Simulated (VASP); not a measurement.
Input of a VASP 6.6.1 run:

The input INCAR:

```
SYSTEM = Cd2TeSe5
PREC     = Accurate       ! precision mode
ENCUT    = 500            ! plane-wave cutoff, eV
EDIFF    = 1E-6           ! SCF threshold, eV
ISMEAR   = 0              ! smearing method
SIGMA    = 0.15           ! smearing width, eV
LREAL    = .False.        ! projectors in reciprocal space
LASPH    = .True.         ! aspherical terms in the spheres
NELM     = 120            ! most SCF steps
ALGO     = Normal         ! electronic algorithm
ISIF     = 2              ! what is computed and relaxed
LWAVE    = .False.        ! write WAVECAR
LCHARG   = .False.        ! write CHGCAR
GGA      = PE             ! functional
NBANDS   = 40             ! bands
GGA_COMPAT= .False.
```

The input KPOINTS:

```
regular mesh
0
Gamma
  3 3 2
  0 0 0
```

The input POSCAR:

```
Cd2TeSe5
1.0
    5.0370919288     -0.0000000025      0.0000000000
   -2.5185459622      4.3622495729      0.0000000000
    0.0000000000      0.0000000000     10.9155800238
Cd Te Se
2 1 5
Direct
    0.3333333333      0.6666666667      0.5000000000
    0.6666666667      0.3333333333      0.5000000000
    0.0000000000      0.0000000000      0.0000000000
    0.0000000000      0.0000000000      0.2480686847
    0.0000000000      0.0000000000      0.7519313153
    0.3333333333      0.6666666667      0.0000000000
    0.6666666667      0.3333333333      0.0000000000
    0.0000000000      0.0000000000      0.5000000000
```

Potentials or basis: VASP PAW PBE potentials, release 64 (Cd, Te, Se).

Command:

```console
$ cat potpaw_PBE.64/Cd/POTCAR potpaw_PBE.64/Te/POTCAR potpaw_PBE.64/Se/POTCAR > POTCAR
$ mpirun -np 1 vasp_std > vasp.out
```

(1) Estimate the pressure.

(2) Predict the largest force.

## Answers

(1) 0.3 GPa.

(2) 0.016 eV/Å.

Caveat: the k points lie up to 0.48 Å⁻¹ apart, too coarse for converged energies and pressures of a metal.

Timing: the PBE single point behind this (8 atoms in its input) took 1.7 min on one MPI rank of Intel Xeon (Emerald Rapids). The host was shared with other jobs, which can slow a run.
